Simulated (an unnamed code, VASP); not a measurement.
# One calculation of KCl2, two programs

```xyz
3
Lattice="2.7764 1.6030 3.5037 -2.7764 1.6030 3.5037 0.0000 -3.2059 3.5037" Properties=species:S:1:pos:R:3 pbc="T T T"
K     0.0000    0.0000    5.2556
Cl    0.0000    0.0000    8.5712
Cl    0.0000    0.0000    1.9400
```

Alike in both runs: functional PBE; k mesh 12 × 12 × 12; occupations gaussian, width 0.1 eV; no spin polarisation.

The unnamed code relaxed the structure, and its values are those at the end. VASP's run is a single point on that final structure, the one shown.

|  | VASP | unnamed code |
| --- | --- | --- |
| version | VASP 6.6.1 | unnamed code |
| potentials or method | VASP PAW PBE potentials, release 64 (K_sv, Cl) | scalar-relativistic, plane waves, PAW |
| plane-wave cutoff (eV) | 520 | 420 |
| valence electrons in the cell | 23 | 23 |

```tsv
	VASP	unnamed code	unnamed code less VASP
gap on the k mesh at the Fermi level (eV)	none	none	-
pressure (GPa)	0.0	0.0	+0.01
```

A gap of «none» marks a metal or a gap that the smearing closes.

Run times:

|  | unnamed code | VASP |
| --- | --- | --- |
| wall time | 74 s | not given |
| run on | 1 thread | 1 core |
| processor | Intel Xeon at 2.7 GHz | Intel Xeon 6975P-C (Granite Rapids) |
| launch command | `dft run input.yaml --threads 1 --pin off --max-ram 2560MiB --backend cpu --events-out ev --progress --plain --runs-dir out` | `mpirun -np 1 vasp_std > vasp.out` |

Each run was timed once on a shared host, so it is rough. The unnamed code's time covers its whole relaxation, of 4 steps. The unnamed code was a development build. These times show the scale of the cost.
